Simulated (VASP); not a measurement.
# GaP (Imm2) in VASP: a series of runs

The runs below take GaP through single point, with r2SCAN.

Everything below comes from runs of VASP 6.6.1. Logs are shortened: lines on timing, memory, paths and dates and some standing lists are left out, and cuts for length are marked.

## Step 1: The cell of the first run

The structure is orthorhombic, space group Imm2 (No. 44). Conventional cell: a = 3.820 Å, b = 3.888 Å, c = 5.450 Å, α = 90.00°, β = 90.00°, γ = 90.00°. Within 3.1 Å of Ga (site symmetry mm2) lie 4 P at 2.35 to 2.37 Å. P (site symmetry mm2) has 4 Ga at 2.35 to 2.37 Å within 3.1 Å.

## Step 2: Single point, r2SCAN (strain +0.0175 x Voigt [0, 0, 0, 0, 0, 1])

Contents of POSCAR:

```
GaP
1.0
    0.0238459375      2.7252500000      2.7252500000
    2.7252500000      0.0238459375      2.7252500000
    2.7490959375      2.7490959375      0.0000000000
Ga P
1 1
Direct
    0.0000000000      0.0000000000      0.0000000000
    0.7500000000      0.7500000000      0.7500000000
```

Contents of INCAR.step1:

```
PREC = Accurate
ENCUT = 520
ISMEAR = 0
SIGMA = 0.05
LREAL = False
LASPH = True
NELM = 100
NBANDS = 16
GGA = PE
ALGO = Normal
EDIFF = 1E-4
LWAVE = True
LCHARG = False
```

Contents of INCAR.step2:

```
PREC = Accurate
ENCUT = 520
EDIFF = 1E-7
ISMEAR = 0
SIGMA = 0.05
LREAL = False
LASPH = True
NELM = 100
ALGO = Normal
ISIF = 2
LWAVE = False
LCHARG = True
METAGGA = R2SCAN
LMIXTAU = True
LELF = True
LVHAR = True
NBANDS = 16
ISTART = 1
```

Contents of KPOINTS:

```
regular mesh
0
Gamma
  8 8 8
```

Potentials or basis: VASP PAW PBE potentials, release 64 (Ga_d, P).

Run with:

```sh
cat potpaw_PBE.64/Ga_d/POTCAR potpaw_PBE.64/P/POTCAR > POTCAR
cp INCAR.step1 INCAR
mpirun -np 1 vasp_std > vasp.out
cp INCAR.step2 INCAR
mpirun -np 1 vasp_std > vasp.out
```

OUTCAR:

```text
PREC = Accurate
   ENCUT = 520
   EDIFF = 1E-7
   ISMEAR = 0
   LREAL = False
   LASPH = True
   NELM = 100
   ISIF = 2
   METAGGA = R2SCAN
   ISTART = 1

 ion  position               nearest neighbor table
   1  0.000  0.000  0.000-   2 2.35   2 2.35   2 2.37   2 2.37
   2  0.750  0.750  0.750-   1 2.35   1 2.35   1 2.37   1 2.37

  LATTYP: Found a body centered orthorhombic cell.
 ALAT       =     3.8203622626
 B/A-ratio  =     1.0176544767
 C/A-ratio  =     1.4266971625

  Lattice vectors:

 A1 = (   2.7252500000,   0.0238459375,  -2.7252500000)
 A2 = (  -2.7252500000,  -0.0238459375,  -2.7252500000)
 A3 = (   0.0238459375,   2.7252500000,   2.7252500000)

Analysis of symmetry for initial positions (statically):
=====================================================================
 Subroutine PRICEL returns:
 Original cell was already a primitive cell.

 Routine SETGRP: Setting up the symmetry group for a
 body centered orthorhombic supercell.

 Subroutine GETGRP returns: Found  4 space group operations
 (whereof  4 operations were pure point group operations)
 out of a pool of  8 trial point group operations.

The static configuration has the point symmetry C_2v.

Analysis of symmetry for dynamics (positions and initial velocities):
=====================================================================
 Subroutine PRICEL returns:
 Original cell was already a primitive cell.

 Routine SETGRP: Setting up the symmetry group for a
 body centered orthorhombic supercell.

 Subroutine GETGRP returns: Found  4 space group operations
 (whereof  4 operations were pure point group operations)
 out of a pool of  8 trial point group operations.

The dynamic configuration has the point symmetry C_2v.

 Subroutine INISYM returns: Found  4 space group operations
 (whereof  4 operations are pure point group operations),
 and found     1 'primitive' translations

----------------------------------------------------------------------------------------

                                     Primitive cell

  volume of cell :      40.4777

  direct lattice vectors                    reciprocal lattice vectors
     0.023845938  2.725250000  2.725250000    -0.185088935  0.185088935  0.183469406
     2.725250000  0.023845938  2.725250000     0.185088935 -0.185088935  0.183469406
     2.749095937  2.749095937  0.000000000     0.181877974  0.181877974 -0.183469406

  length of vectors
     3.854159280  3.854159280  3.887808759     0.319651139  0.319651139  0.315943378

  position of ions in fractional coordinates (direct lattice)
     0.000000000  0.000000000  0.000000000
     0.750000000  0.750000000  0.750000000

  ion indices of the primitive-cell ions
   primitive index   ion index
                 1           1
                 2           2

----------------------------------------------------------------------------------------

 KPOINTS: regular mesh

Automatic generation of k-mesh.
 Grid dimensions read from file:
 generate k-points for:    8    8    8

 Generating k-lattice:

  Cartesian coordinates                     Fractional coordinates (reciprocal lattice)
    -0.023136117  0.023136117  0.022933676     0.125000000  0.000000000  0.000000000
     0.023136117 -0.023136117  0.022933676     0.000000000  0.125000000  0.000000000
     0.022734747  0.022734747 -0.022933676     0.000000000  0.000000000  0.125000000

  Length of vectors
     0.039956392  0.039956392  0.039492922

  Shift w.r.t. Gamma in fractional coordinates (k-lattice)
     0.000000000  0.000000000  0.000000000

 Subroutine IBZKPT returns following result:
 ===========================================

 Found     95 irreducible k-points:

 Following reciprocal coordinates:
            Coordinates               Weight
  0.000000  0.000000  0.000000      1.000000
  0.125000  0.000000  0.000000      4.000000
  0.250000  0.000000  0.000000      4.000000
  0.375000  0.000000  0.000000      4.000000
  0.500000  0.000000  0.000000      2.000000
  0.125000  0.125000  0.000000      2.000000
[... 16 lines left out ...]
  0.125000  0.000000  0.125000      4.000000
  0.250000  0.000000  0.125000      8.000000
 [... further k-points ...]
   k-points           NKPTS =     95   k-points in BZ     NKDIM =     95   number of bands    NBANDS=     16
   number of dos      NEDOS =    301   number of ions     NIONS =      2
   total plane-waves  NPLWV =  27000
   dimension x,y,z NGX =    30 NGY =   30 NGZ =   30
   dimension x,y,z NGXF=    60 NGYF=   60 NGZF=   60
   ions per type =               1   1
   NGX,Y,Z   is equivalent  to a cutoff of  12.94, 12.94, 12.83 a.u.
   NGXF,Y,Z  is equivalent  to a cutoff of  25.88, 25.88, 25.66 a.u.
 SYSTEM =  unknown system
   PREC   = accura    normal or accurate (medium, high low for compatibility)
   ISTART =      1    job   : 0-new  1-cont  2-samecut
   ICHARG =      0    charge: 1-file 2-atom 10-const
   ISPIN  =      1    spin polarized calculation?
   LNONCOLLINEAR =      F non collinear calculations
   LSORBIT =      F    spin-orbit coupling
   LASPH  =      T    aspherical Exc in radial PAW
   ENCUT  =  520.0 eV  38.22 Ry    6.18 a.u.   7.17  7.17  7.23*2*pi/ulx,y,z
   NELM   =    100;   NELMIN=  2; NELMDL=  0     # of ELM steps
   EDIFF  = 0.1E-06   stopping-criterion for ELM
   LREAL  =      F    real-space projection
   EDIFFG = 0.1E-05   stopping-criterion for IOM
   NSW    =      0    number of steps for IOM
   IBRION =     -1    ionic relax: 0-MD 1-quasi-New 2-CG
   NFREE  =      0    steps in history (QN), initial steepest desc. (CG)
   ISIF   =      2    stress and relaxation
   ISYM   =      2    0-nonsym 1-usesym 2-fastsym
   POTIM  = 0.5000    time-step for ionic-motion
   TEBEG  =    0.0;   TEEND  =   0.0 temperature during run
   PSTRESS=    0.0 pullay stress
   NELECT =      18.0000    total number of electrons
   NUPDOWN=      -1.0000    fix difference up-down
   EMIN   =  10.00;   EMAX   =-10.00  energy-range for DOS
   EFERMI =   0.00;   METHOD = LEGACY
   ISMEAR =     0;   SIGMA  =   0.05  broadening in eV -4-tet -1-fermi 0-gaus
   EFERMI_NEDOS =   21; number of points for ismear=-14 and -15
   IALGO  =     38    algorithm
   IMIX   =      4    mixing-type and parameters
     AMIX     =   0.40;   BMIX     =  1.00
     AMIX_MAG =   1.60;   BMIX_MAG =  1.00
  volume/ion in A,a.u.               =      20.24       136.58
  Fermi-wavevector in a.u.,A,eV,Ry     =   1.249569  2.361344 21.244461  1.561424
  Thomas-Fermi vector in A             =   2.383604
   LORBIT       =      0    0 simple, 1 ext, 2 COOP (PROOUT), +10 PAW based schemes
   METAGGA = R2SCAN    functional components
   LHFCALC =     F    Hartree Fock is set to
   AEXX    =    0.0000 exact exchange contribution
   IVDW    =     0    specifies the selected vdW correction
   LEPSILON=     F    determine dielectric tensor
   LRPA    =     F    only Hartree local field effects (RPA)
 non-spin polarized calculation
 Gauss-broadening in eV      SIGMA  =   0.05
  energy-cutoff  :      520.00
  volume of cell :       40.48
 maximum number of plane-waves:      1106
 NGX is ok and might be reduce to    30
   NGX = 15   NGY = 15   NGZ = 15

 number of electron      17.9999990 magnetization

 Free energy of the ion-electron system (eV)
  ---------------------------------------------------
  ext. energy  EPLUGINS =         0.00000000
  ---------------------------------------------------
  free energy    TOTEN  =       -21.45940243 eV

  energy without entropy =      -21.45940243  energy(sigma->0) =      -21.45940243

 E-fermi :   4.7639     XC(G=0): -10.5492

 val. band max:        4.4931813333   @ k =   0.0000   0.0000   0.0000
 cond. band min:       6.3210654367   @ k =   0.5000   0.5000   0.0000
 fundamental gap:      1.8278841034
 Fermi energy:         4.7639295114

 k-point     1 :       0.0000    0.0000    0.0000
  band No.  band energies     occupation
      1     -10.5296      2.00000
      2     -10.5274      2.00000
      3     -10.5245      2.00000
      4     -10.4133      2.00000
      5     -10.4132      2.00000
      6      -8.5598      2.00000
[... 8 lines left out ...]
     15      14.7368      0.00000
     16      14.7398      0.00000

 k-point     2 :       0.1250    0.0000    0.0000
  band No.  band energies     occupation
      1     -10.5458      2.00000
      2     -10.5224      2.00000
      3     -10.5193      2.00000
      4     -10.4134      2.00000
      5     -10.4133      2.00000
      6      -8.3428      2.00000
[... 8 lines left out ...]
     15      14.1048      0.00000
     16      14.8664      0.00000

 k-point     3 :       0.2500    0.0000    0.0000
  band No.  band energies     occupation
      1     -10.5811      2.00000
      2     -10.5108      2.00000
      3     -10.5081      2.00000
      4     -10.4124      2.00000
      5     -10.4116      2.00000
      6      -7.7296      2.00000
[... 8 lines left out ...]
     15      13.9585      0.00000
     16      14.9902      0.00000

 k-point     4 :       0.3750    0.0000    0.0000
  band No.  band energies     occupation
      1     -10.6120      2.00000
      2     -10.5017      2.00000
      3     -10.4995      2.00000
      4     -10.4087      2.00000
      5     -10.4073      2.00000
      6      -6.8743      2.00000
[... 8 lines left out ...]
     15      15.1123      0.00000
     16      15.3213      0.00000

 k-point     5 :       0.5000    0.0000    0.0000
  band No.  band energies     occupation
      1     -10.6238      2.00000
      2     -10.4988      2.00000
      3     -10.4968      2.00000
      4     -10.4063      2.00000
      5     -10.4046      2.00000
      6      -6.3476      2.00000
[... 8 lines left out ...]
     15      16.7288      0.00000
     16      16.9105      0.00000

 k-point     6 :       0.1250    0.1250    0.0000
  band No.  band energies     occupation
      1     -10.5533      2.00000
      2     -10.5200      2.00000
      3     -10.5144      2.00000
      4     -10.4177      2.00000
      5     -10.4098      2.00000
      6      -8.2756      2.00000
[... 8 lines left out ...]
     15      14.9977      0.00000
     16      15.2217      0.00000

 k-point     7 :       0.2500    0.1250    0.0000
  band No.  band energies     occupation
      1     -10.5810      2.00000
      2     -10.5105      2.00000
      3     -10.5028      2.00000
      4     -10.4208      2.00000
      5     -10.4067      2.00000
      6      -7.7982      2.00000
[... 8 lines left out ...]
     15      14.9675      0.00000
     16      16.3175      0.00000

 k-point     8 :       0.3750    0.1250    0.0000
  band No.  band energies     occupation
      1     -10.6088      2.00000
      2     -10.5019      2.00000
      3     -10.4930      2.00000
      4     -10.4187      2.00000
      5     -10.4041      2.00000
      6      -7.0080      2.00000
[... 8 lines left out ...]
     15      15.8660      0.00000
     16      15.9535      0.00000

 k-point     9 :       0.5000    0.1250    0.0000
  band No.  band energies     occupation
      1     -10.6244      2.00000
      2     -10.4972      2.00000
      3     -10.4896      2.00000
      4     -10.4120      2.00000
      5     -10.4048      2.00000
      6      -6.2724      2.00000
[... 8 lines left out ...]
     15      16.7426      0.00000
     16      17.1477      0.00000
[... 172 lines left out ...]
 k-point    19 :       0.5000    0.3750    0.0000
  band No.  band energies     occupation
      1     -10.6498      2.00000
      2     -10.4700      2.00000
      3     -10.4581      2.00000
      4     -10.4440      2.00000
      5     -10.3935      2.00000
      6      -5.6790      2.00000
[... 8 lines left out ...]
     15      17.1290      0.00000
     16      18.4280      0.00000

 k-point    20 :      -0.3750    0.3750    0.0000
  band No.  band energies     occupation
      1     -10.6425      2.00000
      2     -10.4795      2.00000
      3     -10.4625      2.00000
      4     -10.4333      2.00000
      5     -10.4006      2.00000
      6      -5.4636      2.00000
[... 8 lines left out ...]
     15      15.3976      0.00000
     16      20.0432      0.00000

 k-point    21 :       0.5000    0.5000    0.0000
  band No.  band energies     occupation
      1     -10.6580      2.00000
      2     -10.4612      2.00000
      3     -10.4526      2.00000
      4     -10.4510      2.00000
      5     -10.3899      2.00000
      6      -5.4653      2.00000
[... 8 lines left out ...]
     15      17.5022      0.00000
     16      18.1274      0.00000

 k-point    22 :      -0.0000   -0.0000    0.1250
  band No.  band energies     occupation
      1     -10.5418      2.00000
      2     -10.5247      2.00000
      3     -10.5212      2.00000
      4     -10.4134      2.00000
      5     -10.4131      2.00000
      6      -8.3497      2.00000
[... 8 lines left out ...]
     15      14.1612      0.00000
     16      14.8238      0.00000

 k-point    23 :       0.1250    0.0000    0.1250
  band No.  band energies     occupation
      1     -10.5536      2.00000
      2     -10.5173      2.00000
      3     -10.5168      2.00000
      4     -10.4176      2.00000
      5     -10.4099      2.00000
      6      -8.2755      2.00000
[... 8 lines left out ...]
     15      14.9944      0.00000
     16      15.2178      0.00000

 k-point    24 :       0.2500    0.0000    0.1250
  band No.  band energies     occupation
      1     -10.5827      2.00000
      2     -10.5064      2.00000
      3     -10.5050      2.00000
      4     -10.4210      2.00000
      5     -10.4066      2.00000
      6      -7.7915      2.00000
[... 8 lines left out ...]
     15      14.9880      0.00000
     16      16.2553      0.00000

 [... further k-points ...]

------------------------ aborting loop because EDIFF is reached ----------------------------------------

  FORCE on cell =-STRESS in cart. coord.  units (eV):
  Direction    XX          YY          ZZ          XY          YZ          ZX
  --------------------------------------------------------------------------------------
  -------------------------------------------------------------------------------------
  Total        0.0065863      0.0065863      0.0014807     -0.4209094      0.0000000      0.0000000
  in kB        0.2606973      0.2606973      0.0586070    -16.6603213      0.0000000      0.0000000
  external PRESSURE =       0.1933339 kB  Pullay stress =       0.0000000 kB

 VOLUME and BASIS-vectors are now :
 -----------------------------------------------------------------------------
  energy-cutoff  :      520.00
  volume of cell :       40.48
      direct lattice vectors                 reciprocal lattice vectors
     0.023845938  2.725250000  2.725250000    -0.185088935  0.185088935  0.183469406
     2.725250000  0.023845938  2.725250000     0.185088935 -0.185088935  0.183469406
     2.749095937  2.749095937  0.000000000     0.181877974  0.181877974 -0.183469406

 POSITION                                       TOTAL-FORCE (eV/Angst)
 -----------------------------------------------------------------------------------
      0.00000      0.00000      0.00000        -0.000000     -0.000000     -0.128000
      4.12364      4.12364      4.08788         0.000000      0.000000      0.128000
 -----------------------------------------------------------------------------------
    total drift:                                0.000002      0.000002      0.002512

  FREE ENERGIE OF THE ION-ELECTRON SYSTEM (eV)
  ---------------------------------------------------
  free  energy   TOTEN  =       -21.4594024272 eV

  energy  without entropy=      -21.4594024272  energy(sigma->0) =      -21.45940243
```

Wall time 2.4 min (1 thread of Intel Xeon 6975P-C (Granite Rapids), shared host); peak memory 0.2 GiB.

What came out:

| Quantity | Value |
| --- | --- |
| Free energy | -21.4594 eV |
| Pressure | 0.0 GPa |
| Largest force | 0.128 eV/Å |
| Band gap on the k mesh | 1.83 eV (least direct gap 2.30 eV) |

Forces in eV/Å, atoms in the order of the input:
```
Ga   0.000  0.000 -0.128
P    0.000  0.000  0.128
```

Stress tensor (GPa, compression positive):
```
 0.03 -1.67  0.00
-1.67  0.03  0.00
 0.00  0.00  0.01
```

Levels at points of the mesh, in eV from the valence-band top:
```csv
k point,band 7,band 8,band 9,band 10,band 11,band 12
"(0.00, 0.00, 0.00)",-0.06,-0.03,0.00,2.30,4.03,4.18
"(0.50, 0.00, 0.00)",-6.89,-1.24,-1.24,1.93,4.92,5.06
"(0.50, 0.50, 0.00)",-6.99,-2.92,-2.74,1.83,2.13,11.30
"(0.00, 0.00, 0.50)",-6.86,-1.16,-1.16,2.09,4.99,5.13
"(0.50, 0.00, 0.50)",-6.99,-2.83,-2.83,1.88,2.07,11.27
```

Caveat: the cell differs from its parent crystal (strain +0.0175 x Voigt [0, 0, 0, 0, 0, 1]); the PAW data sets were made with another functional, which shifts forces and pressure a little.

## Step 3: Single point, r2SCAN (strain +0.0125 x Voigt [0, 0, 0, 0, 0, 1])

Contents of POSCAR:

```
GaP
1.0
    0.0170328125      2.7252500000      2.7252500000
    2.7252500000      0.0170328125      2.7252500000
    2.7422828125      2.7422828125      0.0000000000
Ga P
1 1
Direct
    0.0000000000      0.0000000000      0.0000000000
    0.7500000000      0.7500000000      0.7500000000
```

Changes to INCAR.step1 since step 2:

```diff
@@ -6,3 +6,3 @@
 LASPH = True
-NELM = 100
+NELM = 60
 NBANDS = 16
```

Contents of INCAR.step2:

```
PREC = Accurate
ENCUT = 520
EDIFF = 1E-7
ISMEAR = 0
SIGMA = 0.05
LREAL = False
LASPH = True
NELM = 60
ALGO = Normal
ISIF = 2
LWAVE = False
LCHARG = False
METAGGA = R2SCAN
LMIXTAU = True
NBANDS = 16
ISTART = 1
```

Contents of KPOINTS:

```
Automatic mesh
0
Gamma
  8 8 8
```

Potentials or basis: VASP PAW PBE potentials, release 64 (Ga_d, P).

Run with:

```sh
cat potpaw_PBE.64/Ga_d/POTCAR potpaw_PBE.64/P/POTCAR > POTCAR
cp INCAR.step1 INCAR
mpirun -np 1 vasp_std > vasp.out
cp INCAR.step2 INCAR
mpirun -np 1 vasp_std > vasp.out
```

It took 2.8 min on 1 thread of Intel Xeon 6975P-C (Granite Rapids), shared host; peak memory 0.2 GiB.

The run converged. Its results:

```yaml
Free_energy: -21.4612 eV
Pressure: 0.0 GPa
Largest_force: 0.091 eV/Å
Band_gap_on_the_k_mesh: 1.86 eV (least direct gap 2.32 eV)
```

Forces on the atoms (eV/Å):
```
Ga   0.000  0.000 -0.091
P    0.000  0.000  0.091
```

Stress tensor (GPa, compression positive):
```
 0.01 -1.19  0.00
-1.19  0.01  0.00
 0.00  0.00  0.00
```

Levels at points of the mesh, in eV from the valence-band top:
| k point | band 6 | band 7 | band 8 | band 9 | band 10 | band 11 | band 12 | band 13 |
| --- | --- | --- | --- | --- | --- | --- | --- | --- |
| (0.00, 0.00, 0.00) | -13.04 | -0.04 | -0.02 | 0.00 | 2.32 | 4.08 | 4.18 | 4.26 |
| (0.50, 0.00, 0.00) | -10.85 | -6.87 | -1.22 | -1.22 | 1.96 | 4.96 | 5.06 | 8.79 |
| (0.50, 0.50, 0.00) | -9.95 | -6.98 | -2.88 | -2.76 | 1.86 | 2.11 | 11.31 | 11.35 |
| (0.00, 0.00, 0.50) | -10.92 | -6.86 | -1.16 | -1.16 | 2.07 | 5.01 | 5.11 | 8.84 |
| (0.50, 0.00, 0.50) | -9.95 | -6.98 | -2.82 | -2.82 | 1.89 | 2.08 | 11.30 | 11.32 |

Caveat: the cell differs from its parent crystal (strain +0.0125 x Voigt [0, 0, 0, 0, 0, 1]); the PAW data sets were made with another functional, which shifts forces and pressure a little. A k mesh can miss the band edges.

(Part 1 of 2 ends here.)
